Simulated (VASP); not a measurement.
# NaHF2 (R-3m) in VASP: a series of runs, part 2 of 2

VASP 6.6.1. Earlier steps stand in the parts before.

**4. Single point, PBEsol+D3(BJ)**

This run uses another cell than the first one, of 10.78 Å³/atom.

File INCAR:

```
ALGO     = Normal         # electronic algorithm
EDIFF    = 1E-7           # SCF threshold, eV
ENCUT    = 520            # plane-wave cutoff, eV
GGA      = PS             # functional
ISIF     = 2              # what is computed and relaxed
ISMEAR   = 0              # smearing method
IVDW     = 12             # dispersion correction
LASPH    = True           # aspherical terms in the spheres
LCHARG   = False          # write CHGCAR
LREAL    = False          # projectors in reciprocal space
LWAVE    = False          # write WAVECAR
NBANDS   = 19             # bands
NELM     = 60             # most SCF steps
PREC     = Accurate       # precision mode
SIGMA    = 0.05           # smearing width, eV
```

File KPOINTS:

```
k-points
0
Gamma
  9 9 9
```

File POSCAR:

```
NaHF2
1.0
    1.5939000000      0.9202385941      4.8981333333
   -1.5939000000      0.9202385941      4.8981333333
    0.0000000000     -1.8404771881      4.8981333333
Na H F
1 1 2
Direct
    0.0000000000      0.0000000000      0.0000000000
    0.5000000000      0.5000000000      0.5000000000
    0.4168825606      0.4168825606      0.4168825606
    0.5831174394      0.5831174394      0.5831174394
```

Potentials or basis: VASP PAW PBE potentials, release 64 (Na_pv, H, F).

Command:

```bash
> cat potpaw_PBE.64/Na_pv/POTCAR potpaw_PBE.64/H/POTCAR potpaw_PBE.64/F/POTCAR > POTCAR
> mpirun -np 1 vasp_std > vasp.out
```

OUTCAR:

```text
EDIFF = 1E-7
   ENCUT = 520
   GGA = PS
   ISIF = 2
   ISMEAR = 0
   IVDW = 12
   LASPH = True
   LREAL = False
   NELM = 60
   PREC = Accurate
 IVDW          = 12

 ion  position               nearest neighbor table
   1  0.000  0.000  0.000-   4 2.21   4 2.21   3 2.21   3 2.21   4 2.21   3 2.21
   2  0.500  0.500  0.500-   3 1.22   4 1.22
   3  0.417  0.417  0.417-   2 1.22   1 2.21   1 2.21   1 2.21
   4  0.583  0.583  0.583-   2 1.22   1 2.21   1 2.21   1 2.21

  LATTYP: Found a trigonal (rhomboedric) cell.
 ALAT       =     5.2325009728
 COS(alpha) =     0.8144190039

  Lattice vectors:

 A1 = (   1.5939000000,   0.9202385941,   4.8981333333)
 A2 = (  -1.5939000000,   0.9202385941,   4.8981333333)
 A3 = (   0.0000000000,  -1.8404771881,   4.8981333333)

Analysis of symmetry for initial positions (statically):
=====================================================================
 Subroutine PRICEL returns:
 Original cell was already a primitive cell.

 Routine SETGRP: Setting up the symmetry group for a
 trigonal (rhombohedral) supercell.

 Subroutine GETGRP returns: Found 12 space group operations
 (whereof 12 operations were pure point group operations)
 out of a pool of 12 trial point group operations.

The static configuration has the point symmetry D_3d.

Analysis of symmetry for dynamics (positions and initial velocities):
=====================================================================
 Subroutine PRICEL returns:
 Original cell was already a primitive cell.

 Routine SETGRP: Setting up the symmetry group for a
 trigonal (rhombohedral) supercell.

 Subroutine GETGRP returns: Found 12 space group operations
 (whereof 12 operations were pure point group operations)
 out of a pool of 12 trial point group operations.

The dynamic configuration has the point symmetry D_3d.

 Subroutine INISYM returns: Found 12 space group operations
 (whereof 12 operations are pure point group operations),
 and found     1 'primitive' translations

----------------------------------------------------------------------------------------

                                     Primitive cell

  volume of cell :      43.1066

  direct lattice vectors                    reciprocal lattice vectors
     1.593900000  0.920238594  4.898133333     0.313695966  0.181112450  0.068053136
    -1.593900000  0.920238594  4.898133333    -0.313695966  0.181112450  0.068053136
     0.000000000 -1.840477188  4.898133333     0.000000000 -0.362224901  0.068053136

  length of vectors
     5.232500973  5.232500973  5.232500973     0.368562217  0.368562217  0.368562217

  position of ions in fractional coordinates (direct lattice)
     0.000000000  0.000000000  0.000000000
     0.500000000  0.500000000  0.500000000
     0.416882561  0.416882561  0.416882561
     0.583117439  0.583117439  0.583117439

  ion indices of the primitive-cell ions
   primitive index   ion index
                 1           1
                 2           2
                 3           3
                 4           4

----------------------------------------------------------------------------------------

 KPOINTS: k-points

Automatic generation of k-mesh.
 Grid dimensions read from file:
 generate k-points for:    9    9    9

 Generating k-lattice:

  Cartesian coordinates                     Fractional coordinates (reciprocal lattice)
     0.034855107  0.020123606  0.007561460     0.111111111  0.000000000 -0.000000000
    -0.034855107  0.020123606  0.007561460     0.000000000  0.111111111 -0.000000000
     0.000000000 -0.040247211  0.007561460     0.000000000  0.000000000  0.111111111

  Length of vectors
     0.040951357  0.040951357  0.040951357

  Shift w.r.t. Gamma in fractional coordinates (k-lattice)
     0.000000000  0.000000000  0.000000000

 Subroutine IBZKPT returns following result:
 ===========================================

 Found     85 irreducible k-points:

 Following reciprocal coordinates:
            Coordinates               Weight
  0.000000  0.000000  0.000000      1.000000
  0.111111 -0.000000  0.000000      6.000000
  0.222222  0.000000  0.000000      6.000000
  0.333333  0.000000  0.000000      6.000000
  0.444444  0.000000  0.000000      6.000000
  0.111111  0.111111  0.000000      6.000000
[... 16 lines left out ...]
 -0.333333  0.333333  0.000000      6.000000
  0.444444  0.444444  0.000000      6.000000
 [... further k-points ...]
   k-points           NKPTS =     85   k-points in BZ     NKDIM =     85   number of bands    NBANDS=     19
   number of dos      NEDOS =    301   number of ions     NIONS =      4
   total plane-waves  NPLWV =  64000
   dimension x,y,z NGX =    40 NGY =   40 NGZ =   40
   dimension x,y,z NGXF=    80 NGYF=   80 NGZF=   80
   ions per type =               1   1   2
   NGX,Y,Z   is equivalent  to a cutoff of  12.71, 12.71, 12.71 a.u.
   NGXF,Y,Z  is equivalent  to a cutoff of  25.42, 25.42, 25.42 a.u.
 SYSTEM =  unknown system
   PREC   = accura    normal or accurate (medium, high low for compatibility)
   ISTART =      0    job   : 0-new  1-cont  2-samecut
   ICHARG =      2    charge: 1-file 2-atom 10-const
   ISPIN  =      1    spin polarized calculation?
   LNONCOLLINEAR =      F non collinear calculations
   LSORBIT =      F    spin-orbit coupling
   LASPH  =      T    aspherical Exc in radial PAW
   ENCUT  =  520.0 eV  38.22 Ry    6.18 a.u.   9.73  9.73  9.73*2*pi/ulx,y,z
   NELM   =     60;   NELMIN=  2; NELMDL= -5     # of ELM steps
   EDIFF  = 0.1E-06   stopping-criterion for ELM
   LREAL  =      F    real-space projection
   EDIFFG = 0.1E-05   stopping-criterion for IOM
   NSW    =      0    number of steps for IOM
   IBRION =     -1    ionic relax: 0-MD 1-quasi-New 2-CG
   NFREE  =      0    steps in history (QN), initial steepest desc. (CG)
   ISIF   =      2    stress and relaxation
   ISYM   =      2    0-nonsym 1-usesym 2-fastsym
   POTIM  = 0.5000    time-step for ionic-motion
   TEBEG  =    0.0;   TEEND  =   0.0 temperature during run
   PSTRESS=    0.0 pullay stress
   NELECT =      22.0000    total number of electrons
   NUPDOWN=      -1.0000    fix difference up-down
   EMIN   =  10.00;   EMAX   =-10.00  energy-range for DOS
   EFERMI =   0.00;   METHOD = LEGACY
   ISMEAR =     0;   SIGMA  =   0.05  broadening in eV -4-tet -1-fermi 0-gaus
   EFERMI_NEDOS =   21; number of points for ismear=-14 and -15
   IALGO  =     38    algorithm
   IMIX   =      4    mixing-type and parameters
     AMIX     =   0.40;   BMIX     =  1.00
     AMIX_MAG =   1.60;   BMIX_MAG =  1.00
  volume/ion in A,a.u.               =      10.78        72.72
  Fermi-wavevector in a.u.,A,eV,Ry     =   1.308282  2.472294 23.287746  1.711601
  Thomas-Fermi vector in A             =   2.438959
   LORBIT       =      0    0 simple, 1 ext, 2 COOP (PROOUT), +10 PAW based schemes
   GGA     = PS    functional components
   LHFCALC =     F    Hartree Fock is set to
   AEXX    =    0.0000 exact exchange contribution
   IVDW    =    12    specifies the selected vdW correction
   LEPSILON=     F    determine dielectric tensor
   LRPA    =     F    only Hartree local field effects (RPA)
 non-spin polarized calculation
 Gauss-broadening in eV      SIGMA  =   0.05
  energy-cutoff  :      520.00
  volume of cell :       43.11
 maximum number of plane-waves:      1174
   NGX = 19   NGY = 19   NGZ = 19

 number of electron      21.9999995 magnetization

 Free energy of the ion-electron system (eV)
  ---------------------------------------------------
  ext. energy  EPLUGINS =         0.00000000
  ---------------------------------------------------
  free energy    TOTEN  =       -17.44276909 eV

  energy without entropy =      -17.44276909  energy(sigma->0) =      -17.44276909

 E-fermi :  -3.1983     XC(G=0):  -8.7762

 val. band max:       -3.4685562995   @ k =   0.4444   0.4444   0.4444
 cond. band min:       3.4448990349   @ k =   0.0000   0.0000   0.0000
 fundamental gap:      6.9134553343
 Fermi energy:        -3.1983376653

 k-point     1 :       0.0000    0.0000    0.0000
  band No.  band energies     occupation
      1     -23.6618      2.00000
      2     -23.0877      2.00000
      3     -21.5508      2.00000
      4     -21.5508      2.00000
      5     -21.2049      2.00000
      6      -8.2931      2.00000
[... 505 lines left out ...]
      6      -7.6717      2.00000
[... 11 lines left out ...]
     18      17.5772      0.00000
     19      18.2035      0.00000

 [... further k-points ...]

------------------------ aborting loop because EDIFF is reached ----------------------------------------

 Edisp (eV)   -0.30985

 E8    (eV) :    -0.1851

  FORCE on cell =-STRESS in cart. coord.  units (eV):
  Direction    XX          YY          ZZ          XY          YZ          ZX
  --------------------------------------------------------------------------------------
  -------------------------------------------------------------------------------------
  Total       1.17627     1.17627    -4.06247     0.00000    -0.00000     0.00000
  in kB      43.71941    43.71941  -150.99318     0.00000    -0.00000     0.00000
  external pressure =      -21.18 kB  Pullay stress =        0.00 kB

 VOLUME and BASIS-vectors are now :
 -----------------------------------------------------------------------------
  energy-cutoff  :      520.00
  volume of cell :       43.11
      direct lattice vectors                 reciprocal lattice vectors
     1.593900000  0.920238594  4.898133333     0.313695966  0.181112450  0.068053136
    -1.593900000  0.920238594  4.898133333    -0.313695966  0.181112450  0.068053136
     0.000000000 -1.840477188  4.898133333     0.000000000 -0.362224901  0.068053136

 POSITION                                       TOTAL-FORCE (eV/Angst)
 -----------------------------------------------------------------------------------
      0.00000      0.00000      0.00000         0.000000     -0.000000     -0.000000
      0.00000      0.00000      7.34720        -0.000000     -0.000000     -0.000000
      0.00000      0.00000      6.12584         0.000000      0.000000      1.774862
      0.00000      0.00000      8.56856         0.000000     -0.000000     -1.774862
 -----------------------------------------------------------------------------------
    total drift:                               -0.000000     -0.000000     -0.000000

  FREE ENERGIE OF THE ION-ELECTRON SYSTEM (eV)
  ---------------------------------------------------
  free  energy   TOTEN  =       -17.7526149507 eV

  energy  without entropy=      -17.7526149507  energy(sigma->0) =      -17.75261495
```

Wall time 1.7 min (1 thread of Intel Xeon Platinum 8259CL at 2.50GHz (Skylake/Cascade Lake), shared host); peak memory 0.27 GiB.

Results:

- Free energy: -17.7526 eV
- Pressure: -2.1 GPa
- Largest force: 1.775 eV/Å
- Band gap on the k mesh: 6.91 eV (least direct gap 7.11 eV)
- Dispersion energy per atom: -0.077 eV

Forces on the atoms (eV/Å):
```
Na   0.000  0.000  0.000
H    0.000  0.000  0.000
F    0.000  0.000  1.775
F    0.000  0.000 -1.775
```

Caveat: the stress differs along the axes, from -15 to 4 GPa; the PAW data sets were made with another functional, which shifts forces and pressure a little.

**5. Single point, PBEsol+D3(BJ)**

This run uses another cell than the first one, of 10.79 Å³/atom.

File INCAR:

```
SYSTEM = NaHF2
ALGO = Normal
EDIFF = 1E-6
ENCUT = 520
GGA = PS
ISIF = 2
ISMEAR = 0
IVDW = 12
LASPH = .TRUE.
LCHARG = .FALSE.
LREAL = .FALSE.
LWAVE = .FALSE.
NBANDS = 19
NELM = 100
PREC = Accurate
SIGMA = 0.05
```

File KPOINTS:

```
k-points
0
G
  9 9 9
  0 0 0
```

File POSCAR:

```
NaHF2
1.0
    1.7138837399      0.9895112386      4.2401666667
   -1.7138837399      0.9895112386      4.2401666667
    0.0000000000     -1.9790224772      4.2401666667
Na H F
1 1 2
Direct
    0.0000000000      0.0000000000      0.0000000000
    0.5000000000      0.5000000000      0.5000000000
    0.4168825606      0.4168825606      0.4168825606
    0.5831174394      0.5831174394      0.5831174394
```

Command:

```bash
> cat potpaw_PBE.64/Na_pv/POTCAR potpaw_PBE.64/H/POTCAR potpaw_PBE.64/F/POTCAR > POTCAR
> mpirun -np 1 vasp_std > vasp.out
```

Run time: 65 s. Hardware: 1 thread of Intel Xeon Platinum 8259CL at 2.50GHz (Skylake/Cascade Lake), shared host; peak memory 0.24 GiB.

Results (log left out):

```yaml
Free_energy: -17.7099 eV
Pressure: 9.9 GPa
Largest_force: 2.860 eV/Å
Band_gap_on_the_k_mesh: 7.12 eV (least direct gap 7.14 eV)
Dispersion_energy_per_atom: -0.077 eV
```

Forces in eV/Å, atoms in the order of the input:
```
Na   0.000  0.000  0.000
H    0.000  0.000  0.000
F    0.000  0.000 -2.860
F    0.000  0.000  2.860
```

Stress tensor (GPa, compression positive):
```
 1.25  0.00  0.00
 0.00  1.25  0.00
 0.00  0.00 27.22
```

Levels at points of the mesh, in eV from the valence-band top:
```tsv
k point	band 8	band 9	band 10	band 11	band 12	band 13	band 14	band 15
(0.00, 0.00, 0.00)	-0.83	-0.42	-0.42	-0.01	7.12	13.99	15.54	19.06
```

Caveat: the stress differs along the axes, from 1 to 27 GPa; the PAW data sets were made with another functional, which shifts forces and pressure a little. A k mesh can miss the band edges.

**6. Single point, PBEsol+D3(BJ)**

This run uses another cell than the first one, of 10.90 Å³/atom.

File INCAR:

```
PREC     = Accurate       # precision mode
ENCUT    = 520            # plane-wave cutoff, eV
EDIFF    = 1E-6           # SCF threshold, eV
ISMEAR   = 0              # smearing method
SIGMA    = 0.05           # smearing width, eV
LREAL    = F              # projectors in reciprocal space
LASPH    = T              # aspherical terms in the spheres
NELM     = 80             # most SCF steps
ALGO     = Normal         # electronic algorithm
ISIF     = 2              # what is computed and relaxed
LWAVE    = F              # write WAVECAR
LCHARG   = T              # write CHGCAR
GGA      = PS             # functional
IVDW     = 12             # dispersion correction
LELF     = T              # ELF
LVHAR    = T            
NBANDS   = 19             # bands
```

File KPOINTS:

```
regular mesh
0
Gamma
  9 9 9
```

File POSCAR:

```
NaHF2
1.0
    1.7938500000      1.0356797804      3.9112000000
   -1.7938500000      1.0356797804      3.9112000000
    0.0000000000     -2.0713595608      3.9112000000
Na H F
1 1 2
Direct
    0.0000000000      0.0000000000      0.0000000000
    0.5000000000      0.5000000000      0.5000000000
    0.4168825606      0.4168825606      0.4168825606
    0.5831174394      0.5831174394      0.5831174394
```

Potentials or basis: VASP PAW PBE potentials, release 64 (Na_pv, H, F).

Command:

```bash
> cat potpaw_PBE.64/Na_pv/POTCAR potpaw_PBE.64/H/POTCAR potpaw_PBE.64/F/POTCAR > POTCAR
> mpirun -np 1 vasp_std > vasp.out
```

Run time: 69 s. Hardware: 1 thread of Intel Xeon Platinum 8259CL at 2.50GHz (Skylake/Cascade Lake), shared host; peak memory 0.24 GiB.

It converged, with:

* Free energy: -16.7365 eV
* Pressure: 20.8 GPa
* Largest force: 8.252 eV/Å
* Band gap on the k mesh: 6.49 eV
* Dispersion energy per atom: -0.076 eV

Forces on the atoms (eV/Å):
```
Na   0.000  0.000  0.000
H    0.000  0.000  0.000
F    0.000  0.000 -8.252
F    0.000  0.000  8.252
```

Stress tensor (GPa, compression positive):
```
-0.92  0.00  0.00
 0.00 -0.92  0.00
 0.00  0.00 64.13
```

Levels at points of the mesh, in eV from the valence-band top:
| k point | band 8 | band 9 | band 10 | band 11 | band 12 | band 13 | band 14 | band 15 |
| --- | --- | --- | --- | --- | --- | --- | --- | --- |
| (0.00, 0.00, 0.00) | -1.56 | -0.82 | -0.82 | 0.00 | 6.49 | 14.28 | 16.04 | 17.56 |

Caveat: the stress differs along the axes, from -1 to 64 GPa; the PAW data sets were made with another functional, which shifts forces and pressure a little. A k mesh can miss the band edges.

**7. Summary**

| cell | gap on the mesh (eV) | pressure (GPa) | largest force (eV/Å) |
| --- | --- | --- | --- |
| a = 4.404 Å, angles 46.9°, 4 atoms | 6.68 | 23.4 | 8.11 |
| a = 4.943 Å, angles 38.6°, 4 atoms | 7.29 | 3.5 | 0.21 |
| a = 5.233 Å, angles 35.5°, 4 atoms | 6.91 | -2.1 | 1.77 |
| a = 4.679 Å, angles 43.0°, 4 atoms | 7.12 | 9.9 | 2.86 |
| a = 4.426 Å, angles 47.8°, 4 atoms | 6.49 | 20.8 | 8.25 |

Alike in all rows: task single point; level PBEsol+D3(BJ); potentials or basis VASP PAW PBE potentials, release 64 (Na_pv, H, F); no spin polarisation; k mesh 9 × 9 × 9; cutoff (eV) 520; smearing gaussian 0.05 eV.

Caveats: the PAW data sets were made with another functional, which shifts forces and pressure a little; the stress differs along the axes, from 1 to 68 GPa (at least some runs); the cell stands under pressure (at least some runs); the stress differs along the axes, from -15 to 4 GPa (at least some runs); the stress differs along the axes, from 1 to 27 GPa (at least some runs); the stress differs along the axes, from -1 to 64 GPa (at least some runs).

Total energies depend on the potentials used, so only differences within one code and one set of settings carry meaning.
